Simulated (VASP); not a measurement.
C, 4 atoms in the cell. The structure is trigonal, space group R-3m (No. 166). The conventional cell has a = 2.465 Å, b = 2.465 Å, c = 20.798 Å, α = 90.00°, β = 90.00°, γ = 120.00°. C (site symmetry 3m) has 3 C at 1.42 Å within 1.9 Å. C (site symmetry 3m) has 3 C at 1.42 Å within 1.9 Å. 

- Program: VASP 6.6.1
- Task: single point
- Functional: PBE
- Dispersion: D3(BJ)
- Potentials or basis: VASP PAW PBE potentials, release 64 (C)
- Cutoff: 520 eV
- k mesh: 18 × 18 × 18
- Occupations: gaussian, width 0.01 eV
- Spin: no spin polarisation
- Dipole correction: no
- Further INCAR settings: ALGO = Normal; EDIFF = 1e-06; NBANDS = 16

Potentials or basis: VASP PAW PBE potentials, release 64 (C).

The run is started by

```bash
$ cat potpaw_PBE.64/C/POTCAR > POTCAR
$ mpirun -np 1 vasp_std > vasp.out
```

Hardware: 1 thread of Intel(R) Xeon(R) Platinum 8559C (Emerald Rapids) (shared host).

Q: Estimate the wall time of this run.

A: It took 16 min on 1 thread of Intel(R) Xeon(R) Platinum 8559C (Emerald Rapids), with other jobs on the host, peak memory 0.54 GiB. Counts: scf iterations 13, k points 580.
